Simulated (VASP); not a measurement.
# Sn (Immm) in VASP: further runs

Sn is run at these levels: PBEsol; tasks: single point.

All numbers are computed with VASP 6.6.1; they aren't measurements. Logs are shortened: lines on timing, memory, paths and dates and some standing lists are left out, and cuts for length are marked.

**1. The cell of the first run**

Symmetry: Immm, No. 71, orthorhombic system. The conventional cell has a = 3.367 Å, b = 3.462 Å, c = 4.794 Å, α = 90.00°, β = 90.00°, γ = 90.00°. Sn (site symmetry mmm) has 12 Sn at 3.37 to 3.46 Å within 4.4 Å.

**2. Single point, PBEsol (strain -0.025 along x and y, +0.025 along z)**

INCAR

```
PREC = Accurate
ENCUT = 520
EDIFF = 1E-7
ISMEAR = 0
SIGMA = 0.15
LREAL = F
LASPH = T
NELM = 60
ALGO = Fast
ISIF = 2
LWAVE = F
LCHARG = T
GGA = PS
LELF = T
LVHAR = T
NBANDS = 13
```

KPOINTS

```
regular mesh
0
Gamma
  20 20 20
```

POSCAR

```
Sn
1.0
   -1.6833755250      1.7311583250      2.3968005500
    1.6833755250     -1.7311583250      2.3968005500
    1.6833755250      1.7311583250     -2.3968005500
Sn
1
Direct
    0.0000000000      0.0000000000      0.0000000000
```

Potentials or basis: VASP PAW PBE potentials, release 64 (Sn_d).

Command:

```console
$ cat potpaw_PBE.64/Sn_d/POTCAR > POTCAR
$ mpirun -np 1 vasp_std > vasp.out
```

OUTCAR:

```text
PREC = Accurate
   ENCUT = 520
   EDIFF = 1E-7
   ISMEAR = 0
   LREAL = F
   LASPH = T
   NELM = 60
   ISIF = 2
   GGA = PS

 ion  position               nearest neighbor table
   1  0.000  0.000  0.000-

  LATTYP: Found a body centered orthorhombic cell.
 ALAT       =     3.3667510500
 B/A-ratio  =     1.0283851103
 C/A-ratio  =     1.4238062241

  Lattice vectors:

 A1 = (  -1.6833755250,   1.7311583250,   2.3968005500)
 A2 = (   1.6833755250,  -1.7311583250,   2.3968005500)
 A3 = (   1.6833755250,   1.7311583250,  -2.3968005500)

Analysis of symmetry for initial positions (statically):
=====================================================================
 Subroutine PRICEL returns:
 Original cell was already a primitive cell.

 Routine SETGRP: Setting up the symmetry group for a
 body centered orthorhombic supercell.

 Subroutine GETGRP returns: Found  8 space group operations
 (whereof  8 operations were pure point group operations)
 out of a pool of  8 trial point group operations.

The static configuration has the point symmetry D_2h.

Analysis of symmetry for dynamics (positions and initial velocities):
=====================================================================
 Subroutine PRICEL returns:
 Original cell was already a primitive cell.

 Routine SETGRP: Setting up the symmetry group for a
 body centered orthorhombic supercell.

 Subroutine GETGRP returns: Found  8 space group operations
 (whereof  8 operations were pure point group operations)
 out of a pool of  8 trial point group operations.

The dynamic configuration has the point symmetry D_2h.

 Subroutine INISYM returns: Found  8 space group operations
 (whereof  8 operations are pure point group operations),
 and found     1 'primitive' translations

----------------------------------------------------------------------------------------

                                     Primitive cell

  volume of cell :      27.9389

  direct lattice vectors                    reciprocal lattice vectors
    -1.683375525  1.731158325  2.396800550     0.000000000  0.288823958  0.208611434
     1.683375525 -1.731158325  2.396800550     0.297022258  0.000000000  0.208611434
     1.683375525  1.731158325 -2.396800550     0.297022258  0.288823958  0.000000000

  length of vectors
     3.402251487  3.402251487  3.402251487     0.356283608  0.362961365  0.414296393

  position of ions in fractional coordinates (direct lattice)
     0.000000000  0.000000000  0.000000000

  ion indices of the primitive-cell ions
   primitive index   ion index
                 1           1

----------------------------------------------------------------------------------------

 KPOINTS: regular mesh

Automatic generation of k-mesh.
 Grid dimensions read from file:
 generate k-points for:   20   20   20

 Generating k-lattice:

  Cartesian coordinates                     Fractional coordinates (reciprocal lattice)
     0.000000000  0.014441198  0.010430572     0.050000000  0.000000000  0.000000000
     0.014851113  0.000000000  0.010430572     0.000000000  0.050000000  0.000000000
     0.014851113  0.014441198  0.000000000     0.000000000  0.000000000  0.050000000

  Length of vectors
     0.017814180  0.018148068  0.020714820

  Shift w.r.t. Gamma in fractional coordinates (k-lattice)
     0.000000000  0.000000000  0.000000000

 Subroutine IBZKPT returns following result:
 ===========================================

 Found   1166 irreducible k-points:

 Following reciprocal coordinates:
            Coordinates               Weight
  0.000000  0.000000  0.000000      1.000000
  0.050000  0.000000  0.000000      4.000000
  0.100000  0.000000  0.000000      4.000000
  0.150000  0.000000  0.000000      4.000000
  0.200000  0.000000  0.000000      4.000000
  0.250000  0.000000 -0.000000      4.000000
[... 16 lines left out ...]
 -0.450000  0.050000  0.000000      8.000000
 -0.400000  0.050000  0.000000      8.000000
 [... further k-points ...]
   k-points           NKPTS =   1166   k-points in BZ     NKDIM =   1166   number of bands    NBANDS=     13
   number of dos      NEDOS =    301   number of ions     NIONS =      1
   total plane-waves  NPLWV =  21952
   dimension x,y,z NGX =    28 NGY =   28 NGZ =   28
   dimension x,y,z NGXF=    56 NGYF=   56 NGZF=   56
   ions per type =               1
   NGX,Y,Z   is equivalent  to a cutoff of  13.68, 13.68, 13.68 a.u.
   NGXF,Y,Z  is equivalent  to a cutoff of  27.36, 27.36, 27.36 a.u.
 SYSTEM =  unknown system
   PREC   = accura    normal or accurate (medium, high low for compatibility)
   ISTART =      0    job   : 0-new  1-cont  2-samecut
   ICHARG =      2    charge: 1-file 2-atom 10-const
   ISPIN  =      1    spin polarized calculation?
   LNONCOLLINEAR =      F non collinear calculations
   LSORBIT =      F    spin-orbit coupling
   LASPH  =      T    aspherical Exc in radial PAW
   ENCUT  =  520.0 eV  38.22 Ry    6.18 a.u.   6.33  6.33  6.33*2*pi/ulx,y,z
   NELM   =     60;   NELMIN=  2; NELMDL= -5     # of ELM steps
   EDIFF  = 0.1E-06   stopping-criterion for ELM
   LREAL  =      F    real-space projection
   EDIFFG = 0.1E-05   stopping-criterion for IOM
   NSW    =      0    number of steps for IOM
   IBRION =     -1    ionic relax: 0-MD 1-quasi-New 2-CG
   NFREE  =      0    steps in history (QN), initial steepest desc. (CG)
   ISIF   =      2    stress and relaxation
   ISYM   =      2    0-nonsym 1-usesym 2-fastsym
   POTIM  = 0.5000    time-step for ionic-motion
   TEBEG  =    0.0;   TEEND  =   0.0 temperature during run
   PSTRESS=    0.0 pullay stress
   NELECT =      14.0000    total number of electrons
   NUPDOWN=      -1.0000    fix difference up-down
   EMIN   =  10.00;   EMAX   =-10.00  energy-range for DOS
   EFERMI =   0.00;   METHOD = LEGACY
   ISMEAR =     0;   SIGMA  =   0.15  broadening in eV -4-tet -1-fermi 0-gaus
   EFERMI_NEDOS =   21; number of points for ismear=-14 and -15
   IALGO  =     68    algorithm
   IMIX   =      4    mixing-type and parameters
     AMIX     =   0.40;   BMIX     =  1.00
     AMIX_MAG =   1.60;   BMIX_MAG =  1.00
  volume/ion in A,a.u.               =      27.94       188.54
  Fermi-wavevector in a.u.,A,eV,Ry     =   1.300312  2.457234 23.004889  1.690812
  Thomas-Fermi vector in A             =   2.431519
   LORBIT       =      0    0 simple, 1 ext, 2 COOP (PROOUT), +10 PAW based schemes
   GGA     = PS    functional components
   LHFCALC =     F    Hartree Fock is set to
   AEXX    =    0.0000 exact exchange contribution
   IVDW    =     0    specifies the selected vdW correction
   LEPSILON=     F    determine dielectric tensor
   LRPA    =     F    only Hartree local field effects (RPA)
 non-spin polarized calculation
 RMM-DIIS sequential band-by-band and
 Gauss-broadening in eV      SIGMA  =   0.15
  energy-cutoff  :      520.00
  volume of cell :       27.94
 maximum number of plane-waves:       766
 NGX is ok and might be reduce to    28

 number of electron      14.0000001 magnetization

 Free energy of the ion-electron system (eV)
  ---------------------------------------------------
  ext. energy  EPLUGINS =         0.00000000
  ---------------------------------------------------
  free energy    TOTEN  =        -4.22356897 eV

  energy without entropy =       -4.21698325  energy(sigma->0) =       -4.22027611

 E-fermi :   7.6747     XC(G=0): -10.3728

 val. band max:        7.6739861952   @ k =   0.3500   0.2500  -0.0000
 cond. band min:       7.6772790923   @ k =   0.5000   0.5000   0.2000
 fundamental gap:      0.0032928971
 Fermi energy:         7.6747499029

 k-point     1 :       0.0000    0.0000    0.0000
  band No.  band energies     occupation
      1     -13.7919      2.00000
      2     -13.7828      2.00000
      3     -13.7772      2.00000
      4     -13.7139      2.00000
      5     -13.7084      2.00000
      6      -3.3020      2.00000
      7      14.8092      0.00000
      8      15.0664      0.00000
      9      15.4263      0.00000
     10      18.2819      0.00000
     11      18.9734      0.00000
     12      19.2768      0.00000
     13      19.6769      0.00000

 k-point     2 :       0.0500    0.0000    0.0000
  band No.  band energies     occupation
      1     -13.7909      2.00000
      2     -13.7820      2.00000
      3     -13.7753      2.00000
      4     -13.7138      2.00000
      5     -13.7084      2.00000
      6      -3.2528      2.00000
      7      14.2763      0.00000
      8      14.9211      0.00000
      9      15.3411      0.00000
     10      17.9373      0.00000
     11      19.2616      0.00000
     12      19.8151      0.00000
     13      20.0105      0.00000

 k-point     3 :       0.1000    0.0000    0.0000
  band No.  band energies     occupation
      1     -13.7888      2.00000
      2     -13.7796      2.00000
      3     -13.7703      2.00000
      4     -13.7130      2.00000
      5     -13.7078      2.00000
      6      -3.1050      2.00000
      7      12.9601      0.00000
      8      14.7288      0.00000
      9      15.1179      0.00000
     10      17.6724      0.00000
     11      19.6171      0.00000
     12      20.1734      0.00000
     13      21.1580      0.00000
[... 305 lines left out ...]
 k-point    23 :      -0.4500    0.0500    0.0000
  band No.  band energies     occupation
      1     -13.7834      2.00000
      2     -13.7779      2.00000
      3     -13.7692      2.00000
      4     -13.6531      2.00000
      5     -13.6432      2.00000
      6       0.2446      2.00000
      7       3.8935      2.00000
      8      13.1421      0.00000
      9      13.1784      0.00000
     10      16.9034      0.00000
     11      18.3614      0.00000
     12      18.7441      0.00000
     13      19.3490      0.00000

 k-point    24 :      -0.4000    0.0500    0.0000
  band No.  band energies     occupation
      1     -13.7827      2.00000
      2     -13.7767      2.00000
      3     -13.7666      2.00000
      4     -13.6625      2.00000
      5     -13.6510      2.00000
      6      -0.4343      2.00000
      7       4.9402      2.00000
      8      13.1372      0.00000
      9      13.3883      0.00000
     10      16.9550      0.00000
     11      18.4615      0.00000
     12      19.0755      0.00000
     13      19.5629      0.00000

 [... further k-points ...]

------------------------ aborting loop because EDIFF is reached ----------------------------------------

  FORCE on cell =-STRESS in cart. coord.  units (eV):
  Direction    XX          YY          ZZ          XY          YZ          ZX
  --------------------------------------------------------------------------------------
  -------------------------------------------------------------------------------------
  Total       -0.3903693     -0.4885044     -0.4426324     -0.0000000      0.0000000      0.0000000
  in kB      -22.3860003    -28.0136305    -25.3830686     -0.0000000      0.0000000      0.0000000
  external PRESSURE =     -25.2608998 kB  Pullay stress =       0.0000000 kB

 VOLUME and BASIS-vectors are now :
 -----------------------------------------------------------------------------
  energy-cutoff  :      520.00
  volume of cell :       27.94
      direct lattice vectors                 reciprocal lattice vectors
    -1.683375525  1.731158325  2.396800550     0.000000000  0.288823958  0.208611434
     1.683375525 -1.731158325  2.396800550     0.297022258  0.000000000  0.208611434
     1.683375525  1.731158325 -2.396800550     0.297022258  0.288823958  0.000000000

 POSITION                                       TOTAL-FORCE (eV/Angst)
 -----------------------------------------------------------------------------------
      0.00000      0.00000      0.00000        -0.000000     -0.000000     -0.000000
 -----------------------------------------------------------------------------------
    total drift:                               -0.000000     -0.000000      0.000000

  FREE ENERGIE OF THE ION-ELECTRON SYSTEM (eV)
  ---------------------------------------------------
  free  energy   TOTEN  =        -4.2235689679 eV

  energy  without entropy=       -4.2169832480  energy(sigma->0) =       -4.22027611
```

It took 4.9 min on 1 thread of Intel Xeon 6975P-C (Granite Rapids), shared host; peak memory 0.48 GiB.

Results:

- Free energy: -4.2236 eV
- Pressure: -2.5 GPa
- Band gap on the k mesh: zero (bands 7 and 8 overlap by 9.09 eV)

Levels at points of the mesh, in eV from the Fermi level:
| k point | band 4 | band 5 | band 6 | band 7 | band 8 | band 9 | band 10 | band 11 |
| --- | --- | --- | --- | --- | --- | --- | --- | --- |
| (0.00, 0.00, 0.00) | -21.39 | -21.38 | -10.98 | 7.13 | 7.39 | 7.75 | 10.61 | 11.30 |
| (0.50, 0.00, 0.00) | -21.32 | -21.31 | -6.93 | -4.56 | 5.74 | 5.77 | 10.02 | 10.15 |
| (0.00, 0.50, 0.00) | -21.32 | -21.31 | -6.65 | -4.49 | 5.31 | 5.54 | 9.72 | 9.86 |
| (0.50, 0.50, 0.00) | -21.30 | -21.30 | -4.99 | -3.57 | 2.01 | 2.05 | 5.32 | 5.75 |
| (0.50, 0.50, 0.50) | -21.30 | -21.30 | -4.90 | -3.50 | 1.60 | 2.28 | 5.05 | 5.85 |

Caveat: the cell differs from its parent crystal (strain -0.025 along x and y, +0.025 along z); the PAW data sets were made with another functional, which shifts forces and pressure a little; spin-orbit coupling is left out, which moves the levels of the heavy elements.

(Continued in part 2 of 2.)
